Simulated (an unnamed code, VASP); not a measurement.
Two plane-wave programs on WSeS

```
S W Se
1.0
     3.17561    0.00000    0.00000
    -1.58781    2.75016    0.00000
     0.00000    0.00000   24.60000
S W Se
1 1 1
Direct
  0.00000 0.00000 0.55784
  0.33333 0.66667 0.62033
  0.00000 0.00000 0.69005
```

Alike in both runs: task single point; functional PBEsol; dispersion D3(BJ); k mesh 12 × 12 × 1; occupations gaussian, width 0.04 eV; no spin polarisation.

```csv
,VASP,unnamed code
version,VASP 6.6.1,unnamed code
potentials or method,"VASP PAW PBE potentials, release 64 (S, W_sv, Se), cutoff 400 eV","scalar-relativistic, plane waves, PAW"
valence electrons in the cell,26,36
```

```tsv
	VASP	unnamed code	unnamed code less VASP
gap on the k mesh at the Fermi level (eV)	1.79	1.79	-0.001
least direct gap on the mesh (eV)	1.96	1.96	+0.001
rms of the force components (eV/Å)	0.049	0.043	-0.0060
```

VASP's potentials were made for PBE, not for PBEsol, and the unnamed code warns of the same on its side. Atom by atom the forces differ by 0.027 eV/Å (rms over components). VASP's potentials hold 26 valence electrons a cell and the unnamed code's 36, so a difference there can come from the potentials and not from the codes. The unnamed code's warnings: xc potential rough in thin density.

Neither program's run includes spin-orbit coupling.

Cost of the runs:

|  | VASP | unnamed code |
| --- | --- | --- |
| wall time | not given | 10 s |
| run on | 1 core | 2 threads |
| processor | Intel Xeon 6975P-C (Granite Rapids) | Intel Xeon Platinum 8488C (Sapphire Rapids) |
| launch command | `mpirun -np 1 vasp_std > vasp.out` | `dft run input.yaml --threads 2 --pin off --max-ram 5120MiB --backend cpu --events-out ev --progress --plain --runs-dir out` |

Each run was timed once on a host shared with other jobs, which can slow it. A run may also have computed things that aren't shown. The unnamed code was a development build. These times show the scale of the cost.
